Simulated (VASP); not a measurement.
# GaN: single point with r2SCAN

Crystal: GaN.

```
Ga N
1.0
    -3.18000    0.00000    0.00000
    -1.59000   -2.75396    0.00000
    -0.63600    0.00000   10.33200
Ga N
4 4
Cartesian
  -1.5900 -0.9180 9.3634
  -1.5900 -0.9180 4.1974
  -3.1800 -1.8360 1.6144
  -3.1800 -1.8360 6.7804
  -1.5900 -0.9180 0.9686
  -1.5900 -0.9180 6.1346
  -3.1800 -1.8360 3.5516
  -3.1800 -1.8360 8.7176
```

```
Program                : VASP 6.6.1
Task                   : single point
Functional             : r2SCAN
Potentials or basis    : VASP PAW PBE potentials, release 64 (Ga_d, N)
Cutoff                 : 520 eV
k mesh                 : 10 × 10 × 3
Occupations            : gaussian, width 0.05 eV
Spin                   : no spin polarisation
Dipole correction      : no
Further INCAR settings : ALGO = Normal; EDIFF = 1e-06; NBANDS = 46
```

| Property | Result |
| --- | --- |
| Pressure | 1.4 GPa |
| Largest force | 1.077 eV/Å |
| Band gap on the k mesh | 2.06 eV, direct |

Forces on the atoms (eV/Å):
```
Ga  -0.867  0.107  0.315
Ga   0.016 -0.003 -0.222
Ga   0.153 -0.179  0.045
Ga  -0.061 -0.021 -0.233
N    0.964  0.231 -0.422
N   -0.005 -0.007  0.205
N    0.052  0.018  0.233
N   -0.252 -0.146  0.078
```

Stress tensor (GPa, compression positive):
```
-0.55  0.76  5.15
 0.76  1.64  0.48
 5.15  0.48  3.18
```

Levels at points of the mesh, in eV from the valence-band top:
```tsv
k point	band 32	band 33	band 34	band 35	band 36	band 37	band 38	band 39	band 40	band 41
(0.00, 0.00, 0.00)	-0.66	-0.62	-0.31	-0.18	0.00	2.06	4.43	4.60	4.70	8.68
(0.50, 0.00, 0.00)	-2.35	-2.28	-2.12	-1.76	-1.16	4.43	4.93	5.62	5.65	5.87
(0.50, 0.50, 0.00)	-2.27	-2.17	-2.12	-1.57	-1.19	4.14	4.61	5.34	5.96	6.81
(0.00, 0.50, 0.00)	-2.34	-2.15	-2.04	-1.85	-1.21	4.31	4.73	5.47	5.74	6.37
```

It took 13 min on 1 thread of Intel(R) Xeon(R) 6975P-C (Granite Rapids), with other jobs on the host, peak memory 0.54 GiB.

Caveat: the PAW data sets were made with another functional, which shifts forces and pressure a little. r2SCAN opens gaps a little over a GGA but as a rule still falls short of measured ones.
